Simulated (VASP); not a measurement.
Set up this calculation in VASP 6.6.1, as the native input.

```
Task                   : single point
Functional             : PBE
Potentials or basis    : VASP PAW PBE potentials, release 64 (K_sv, F)
Cutoff                 : 520 eV
k mesh                 : 8 × 8 × 8
Occupations            : gaussian, width 0.05 eV
Spin                   : no spin polarisation
Dipole correction      : no
Further INCAR settings : ALGO = Normal; EDIFF = 1e-06; NBANDS = 15
```

The structure of KF lies in POSCAR:

```
KF
1.0
    0.0000000000      2.7105354767      2.9138256375
    2.6631011059      0.0000000000      2.9138256375
    2.6631011059      2.7105354767      0.0000000000
K F
1 1
Direct
    0.0000000000      0.0000000000      0.0000000000
    0.5000000000      0.5000000000      0.5000000000
```

This cell differs from its parent crystal: normal strain along x -0.0175, normal strain along z +0.0750.

These files were run (other wordings do the same):

INCAR

```
SYSTEM = KF
ALGO     = Normal         ! electronic algorithm
EDIFF    = 1E-6           ! SCF threshold, eV
ENCUT    = 520            ! plane-wave cutoff, eV
GGA      = PE             ! functional
ISIF     = 2              ! what is computed and relaxed
ISMEAR   = 0              ! smearing method
LASPH    = .True.         ! aspherical terms in the spheres
LCHARG   = .False.        ! write CHGCAR
LREAL    = .False.        ! projectors in reciprocal space
LWAVE    = .False.        ! write WAVECAR
NBANDS   = 15             ! bands
NELM     = 60             ! most SCF steps
PREC     = Accurate       ! precision mode
SIGMA    = 0.05           ! smearing width, eV
```

KPOINTS

```
k-points
0
Gamma
  8 8 8
  0 0 0
```

Potentials or basis: VASP PAW PBE potentials, release 64 (K_sv, F).

Launch:

```sh
$ cat potpaw_PBE.64/K_sv/POTCAR potpaw_PBE.64/F/POTCAR > POTCAR
$ mpirun -np 1 vasp_std > vasp.out
```

Results of the run:

```json
{
  "Pressure": "-1.0 GPa",
  "Band gap on the k mesh": "5.62 eV"
}
```

Caveat: the cell differs from its parent crystal (normal strain along x -0.0175, normal strain along z +0.0750).

It took 110 s on 1 thread of Oxide Virtual Turin-like Processor, with other jobs on the host, peak memory 0.17 GiB.
